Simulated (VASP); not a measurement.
# I (Fd-3m) in VASP: single point with PBEsol

Aim: the single point of I with PBEsol.

Program: VASP 6.6.1. These are calculated values, not measurements. Logs are shortened: lines on timing, memory, paths and dates and some standing lists are left out, and cuts for length are marked.

## (1) The cell of the first run

The structure is cubic, space group Fd-3m (No. 227). Conventional cell: a = 5.527 Å, b = 5.527 Å, c = 5.527 Å, α = 90.00°, β = 90.00°, γ = 90.00°. I (site symmetry -43m) has 4 I at 2.39 Å within 3.2 Å.

## (2) Single point, PBEsol

The input, INCAR:

```
  PREC = Accurate
  ENCUT = 500
  EDIFF = 1E-6
  ISMEAR = -1
  SIGMA = 0.1
  LREAL = False
  LASPH = True
  NELM = 120
  ALGO = Normal
  ISIF = 2
  LWAVE = False
  LCHARG = False
  GGA = PS
  NBANDS = 14
  GGA_COMPAT = False
```

The input, KPOINTS:

```
regular mesh
0
Gamma
  12 12 12
```

The input, POSCAR:

```
I
1.0
    0.0000000000      2.7636030265      2.7636030265
    2.7636030265      0.0000000000      2.7636030265
    2.7636030265      2.7636030265      0.0000000000
I
2
Direct
   -0.1250000000     -0.1250000000     -0.1250000000
    0.1250000000      0.1250000000      0.1250000000
```

Potentials or basis: VASP PAW PBE potentials, release 64 (I).

Started as:

```console
$ cat potpaw_PBE.64/I/POTCAR > POTCAR
$ mpirun -np 1 vasp_std > vasp.out
```

OUTCAR:

```text
PREC = Accurate
   ENCUT = 500
   EDIFF = 1E-6
   ISMEAR = -1
   LREAL = False
   LASPH = True
   NELM = 120
   ISIF = 2
   GGA = PS

 ion  position               nearest neighbor table
   1  0.875  0.875  0.875-   2 2.39   2 2.39   2 2.39   2 2.39
   2  0.125  0.125  0.125-   1 2.39   1 2.39   1 2.39   1 2.39

  LATTYP: Found a face centered cubic cell.
 ALAT       =     5.5272060530

  Lattice vectors:

 A1 = (   0.0000000000,   2.7636030265,   2.7636030265)
 A2 = (   2.7636030265,   0.0000000000,   2.7636030265)
 A3 = (   2.7636030265,   2.7636030265,   0.0000000000)

Analysis of symmetry for initial positions (statically):
=====================================================================
 Subroutine PRICEL returns:
 Original cell was already a primitive cell.

 Routine SETGRP: Setting up the symmetry group for a
 face centered cubic supercell.

 Subroutine GETGRP returns: Found 48 space group operations
 (whereof 12 operations were pure point group operations)
 out of a pool of 48 trial point group operations.

The static configuration has the point symmetry D_3d.
 The point group associated with its full space group is O_h .

Analysis of symmetry for dynamics (positions and initial velocities):
=====================================================================
 Subroutine PRICEL returns:
 Original cell was already a primitive cell.

 Routine SETGRP: Setting up the symmetry group for a
 face centered cubic supercell.

 Subroutine GETGRP returns: Found 48 space group operations
 (whereof 12 operations were pure point group operations)
 out of a pool of 48 trial point group operations.

The dynamic configuration has the point symmetry D_3d.
 The point group associated with its full space group is O_h .

 Subroutine INISYM returns: Found 48 space group operations
 (whereof 12 operations are pure point group operations),
 and found     1 'primitive' translations

----------------------------------------------------------------------------------------

                                     Primitive cell

  volume of cell :      42.2140

  direct lattice vectors                    reciprocal lattice vectors
     0.000000000  2.763603026  2.763603026    -0.180923235  0.180923235  0.180923235
     2.763603026  0.000000000  2.763603026     0.180923235 -0.180923235  0.180923235
     2.763603026  2.763603026  0.000000000     0.180923235  0.180923235 -0.180923235

  length of vectors
     3.908324881  3.908324881  3.908324881     0.313368235  0.313368235  0.313368235

  position of ions in fractional coordinates (direct lattice)
     0.875000000  0.875000000  0.875000000
     0.125000000  0.125000000  0.125000000

  ion indices of the primitive-cell ions
   primitive index   ion index
                 1           1
                 2           2

----------------------------------------------------------------------------------------

 KPOINTS: regular mesh

Automatic generation of k-mesh.
 Grid dimensions read from file:
 generate k-points for:   12   12   12

 Generating k-lattice:

  Cartesian coordinates                     Fractional coordinates (reciprocal lattice)
    -0.015076936  0.015076936  0.015076936     0.083333333  0.000000000  0.000000000
     0.015076936 -0.015076936  0.015076936     0.000000000  0.083333333  0.000000000
     0.015076936  0.015076936 -0.015076936     0.000000000  0.000000000  0.083333333

  Length of vectors
     0.026114020  0.026114020  0.026114020

  Shift w.r.t. Gamma in fractional coordinates (k-lattice)
     0.000000000  0.000000000  0.000000000

 Subroutine IBZKPT returns following result:
 ===========================================

 Found     72 irreducible k-points:

 Following reciprocal coordinates:
            Coordinates               Weight
  0.000000  0.000000  0.000000      1.000000
  0.083333  0.000000  0.000000      8.000000
  0.166667  0.000000  0.000000      8.000000
  0.250000  0.000000  0.000000      8.000000
  0.333333  0.000000  0.000000      8.000000
  0.416667  0.000000  0.000000      8.000000
[... 16 lines left out ...]
  0.500000  0.166667  0.000000     24.000000
 -0.416667  0.166667  0.000000     24.000000
 [... further k-points ...]
   k-points           NKPTS =     72   k-points in BZ     NKDIM =     72   number of bands    NBANDS=     14
   number of dos      NEDOS =    301   number of ions     NIONS =      2
   total plane-waves  NPLWV =  27000
   dimension x,y,z NGX =    30 NGY =   30 NGZ =   30
   dimension x,y,z NGXF=    60 NGYF=   60 NGZF=   60
   ions per type =               2
   NGX,Y,Z   is equivalent  to a cutoff of  12.76, 12.76, 12.76 a.u.
   NGXF,Y,Z  is equivalent  to a cutoff of  25.52, 25.52, 25.52 a.u.
 SYSTEM =  unknown system
   PREC   = accura    normal or accurate (medium, high low for compatibility)
   ISTART =      0    job   : 0-new  1-cont  2-samecut
   ICHARG =      2    charge: 1-file 2-atom 10-const
   ISPIN  =      1    spin polarized calculation?
   LNONCOLLINEAR =      F non collinear calculations
   LSORBIT =      F    spin-orbit coupling
   LASPH  =      T    aspherical Exc in radial PAW
   ENCUT  =  500.0 eV  36.75 Ry    6.06 a.u.   7.13  7.13  7.13*2*pi/ulx,y,z
   NELM   =    120;   NELMIN=  2; NELMDL= -5     # of ELM steps
   EDIFF  = 0.1E-05   stopping-criterion for ELM
   LREAL  =      F    real-space projection
   EDIFFG = 0.1E-04   stopping-criterion for IOM
   NSW    =      0    number of steps for IOM
   IBRION =     -1    ionic relax: 0-MD 1-quasi-New 2-CG
   NFREE  =      0    steps in history (QN), initial steepest desc. (CG)
   ISIF   =      2    stress and relaxation
   ISYM   =      2    0-nonsym 1-usesym 2-fastsym
   POTIM  = 0.5000    time-step for ionic-motion
   TEBEG  =    0.0;   TEEND  =   0.0 temperature during run
   PSTRESS=    0.0 pullay stress
   NELECT =      14.0000    total number of electrons
   NUPDOWN=      -1.0000    fix difference up-down
   EMIN   =  10.00;   EMAX   =-10.00  energy-range for DOS
   EFERMI =   0.00;   METHOD = LEGACY
   ISMEAR =    -1;   SIGMA  =   0.10  broadening in eV -4-tet -1-fermi 0-gaus
   EFERMI_NEDOS =   21; number of points for ismear=-14 and -15
   IALGO  =     38    algorithm
   IMIX   =      4    mixing-type and parameters
     AMIX     =   0.40;   BMIX     =  1.00
     AMIX_MAG =   1.60;   BMIX_MAG =  1.00
  volume/ion in A,a.u.               =      21.11       142.44
  Fermi-wavevector in a.u.,A,eV,Ry     =   1.133179  2.141398 17.471168  1.284095
  Thomas-Fermi vector in A             =   2.269881
   LORBIT       =      0    0 simple, 1 ext, 2 COOP (PROOUT), +10 PAW based schemes
   GGA     = PS    functional components
   LHFCALC =     F    Hartree Fock is set to
   AEXX    =    0.0000 exact exchange contribution
   IVDW    =     0    specifies the selected vdW correction
   LEPSILON=     F    determine dielectric tensor
   LRPA    =     F    only Hartree local field effects (RPA)
 non-spin polarized calculation
  energy-cutoff  :      500.00
  volume of cell :       42.21
 maximum number of plane-waves:      1090
 NGX is ok and might be reduce to    30

 number of electron      14.0000002 magnetization

 Free energy of the ion-electron system (eV)
  ---------------------------------------------------
  ext. energy  EPLUGINS =         0.00000000
  ---------------------------------------------------
  free energy    TOTEN  =         8.54807362 eV

  energy without entropy =        8.58882951  energy(sigma->0) =        8.56845157

 E-fermi :  13.5971     XC(G=0): -11.2982

 val. band max:       13.5960731797   @ k =   0.4167   0.2500   0.0000
 cond. band min:      13.6029764374   @ k =   0.3333   0.2500   0.0000
 fundamental gap:      0.0069032576
 Fermi energy:        13.5970953386

 k-point     1 :       0.0000    0.0000    0.0000
  band No.  band energies     occupation
      1      -8.0984      2.00000
      2       5.3885      2.00000
      3       6.1497      2.00000
      4       6.1497      2.00000
      5       6.1497      2.00000
      6       9.9896      2.00000
      7       9.9896      2.00000
      8       9.9896      2.00000
      9      15.7093      0.00000
     10      18.0875      0.00000
     11      18.0875      0.00000
     12      19.9147      0.00000
     13      19.9147      0.00000
     14      19.9147      0.00000

 k-point     2 :       0.0833    0.0000    0.0000
  band No.  band energies     occupation
      1      -8.0106      2.00000
      2       4.0823      2.00000
      3       6.0140      2.00000
      4       6.0140      2.00000
      5       7.0721      2.00000
      6      10.1852      2.00000
      7      10.1852      2.00000
      8      10.2860      2.00000
      9      16.0670      0.00000
     10      17.7000      0.00000
     11      17.7000      0.00000
     12      19.6565      0.00000
     13      20.5871      0.00000
     14      20.5871      0.00000

 k-point     3 :       0.1667    0.0000    0.0000
  band No.  band energies     occupation
      1      -7.7519      2.00000
      2       2.4092      2.00000
      3       5.6973      2.00000
      4       5.6973      2.00000
      5       7.5241      2.00000
      6      10.6478      2.00000
      7      10.6478      2.00000
      8      11.3382      2.00000
      9      16.8826      0.00000
     10      17.2313      0.00000
     11      17.2313      0.00000
     12      19.3366      0.00000
     13      21.9393      0.00000
     14      21.9393      0.00000

 k-point     4 :       0.2500    0.0000    0.0000
  band No.  band energies     occupation
      1      -7.3397      2.00000
      2       0.8144      2.00000
      3       5.3463      2.00000
      4       5.3463      2.00000
      5       7.4703      2.00000
      6      11.1382      2.00000
      7      11.1382      2.00000
      8      12.9158      1.99780
      9      17.1492      0.00000
     10      17.1492      0.00000
     11      17.2831      0.00000
     12      19.9243      0.00000
     13      23.5764      0.00000
     14      23.5764      0.00000

 k-point     5 :       0.3333    0.0000    0.0000
  band No.  band energies     occupation
      1      -6.8193      2.00000
      2      -0.5838      2.00000
      3       5.0539      2.00000
      4       5.0539      2.00000
      5       7.2988      2.00000
      6      11.4767      2.00000
      7      11.4767      2.00000
      8      14.6409      0.00006
      9      17.1703      0.00000
     10      17.5971      0.00000
     11      17.5971      0.00000
[... 276 lines left out ...]
 k-point    22 :       0.4167    0.1667    0.0000
  band No.  band energies     occupation
      1      -6.3164      2.00000
      2      -1.2945      2.00000
      3       3.7431      2.00000
      4       4.3243      2.00000
      5       8.9336      2.00000
      6      11.0245      2.00000
      7      12.8882      1.99833
      8      13.6726      0.63940
      9      18.1820      0.00000
     10      18.5457      0.00000
     11      19.4322      0.00000
     12      20.8876      0.00000
     13      21.6687      0.00000
     14      24.1381      0.00000

 k-point    23 :       0.5000    0.1667    0.0000
  band No.  band energies     occupation
      1      -5.8481      2.00000
      2      -2.0982      2.00000
      3       3.4140      2.00000
      4       4.3366      2.00000
      5       8.8077      2.00000
      6      11.5237      2.00000
      7      12.7747      1.99946
      8      14.6207      0.00007
      9      17.9950      0.00000
     10      19.4627      0.00000
     11      19.7228      0.00000
     12      20.0020      0.00000
     13      21.0924      0.00000
     14      24.4496      0.00000

 k-point    24 :      -0.4167    0.1667    0.0000
  band No.  band energies     occupation
      1      -5.7702      2.00000
      2      -2.2197      2.00000
      3       3.2464      2.00000
      4       4.4885      2.00000
      5       8.7616      2.00000
      6      11.8008      2.00000
      7      12.5175      1.99996
      8      15.4748      0.00000
      9      17.1784      0.00000
     10      18.1229      0.00000
     11      19.3792      0.00000
     12      21.5786      0.00000
     13      22.4659      0.00000
     14      23.0806      0.00000

 [... further k-points ...]

------------------------ aborting loop because EDIFF is reached ----------------------------------------

  FORCE on cell =-STRESS in cart. coord.  units (eV):
  Direction    XX          YY          ZZ          XY          YZ          ZX
  --------------------------------------------------------------------------------------
  -------------------------------------------------------------------------------------
  Total       31.8722374     31.8722374     31.8722374      0.0000000      0.0000000      0.0000000
  in kB     1209.6679095   1209.6679095   1209.6679095      0.0000000      0.0000000      0.0000000
  external PRESSURE =    1209.6679095 kB  Pullay stress =       0.0000000 kB

 VOLUME and BASIS-vectors are now :
 -----------------------------------------------------------------------------
  energy-cutoff  :      500.00
  volume of cell :       42.21
      direct lattice vectors                 reciprocal lattice vectors
     0.000000000  2.763603026  2.763603026    -0.180923235  0.180923235  0.180923235
     2.763603026  0.000000000  2.763603026     0.180923235 -0.180923235  0.180923235
     2.763603026  2.763603026  0.000000000     0.180923235  0.180923235 -0.180923235

 POSITION                                       TOTAL-FORCE (eV/Angst)
 -----------------------------------------------------------------------------------
      4.83631      4.83631      4.83631         0.000000     -0.000000      0.000000
      0.69090      0.69090      0.69090        -0.000000      0.000000     -0.000000
 -----------------------------------------------------------------------------------
    total drift:                               -0.000000      0.000000      0.000000

  FREE ENERGIE OF THE ION-ELECTRON SYSTEM (eV)
  ---------------------------------------------------
  free  energy   TOTEN  =         8.5480736225 eV

  energy  without entropy=        8.5888295095  energy(sigma->0) =        8.56845157
```

Wall time 33 s (1 thread of Intel Xeon 8481C, shared host); peak memory 0.18 GiB.

What came out:

```yaml
Free_energy: 8.5481 eV
Pressure: 121.0 GPa
Band_gap_on_the_k_mesh: zero (bands 7 and 8 overlap by 6.97 eV)
```

Levels at points of the mesh, in eV from the Fermi level:
```tsv
k point	band 3	band 4	band 5	band 6	band 7	band 8	band 9	band 10	band 11	band 12
(0.00, 0.00, 0.00)	-7.45	-7.45	-7.45	-3.61	-3.61	-3.61	2.11	4.49	4.49	6.32
(0.50, 0.00, 0.00)	-8.80	-8.80	-6.48	-1.93	-1.93	2.61	5.45	5.65	5.80	5.80
(0.50, 0.50, 0.00)	-10.28	-10.28	-4.71	-4.71	3.37	3.37	6.27	6.27	7.20	7.20
```

Caveat: the cell stands under pressure; the PAW data sets were made with another functional, which shifts forces and pressure a little; spin-orbit coupling is left out, which moves the levels of the heavy elements.
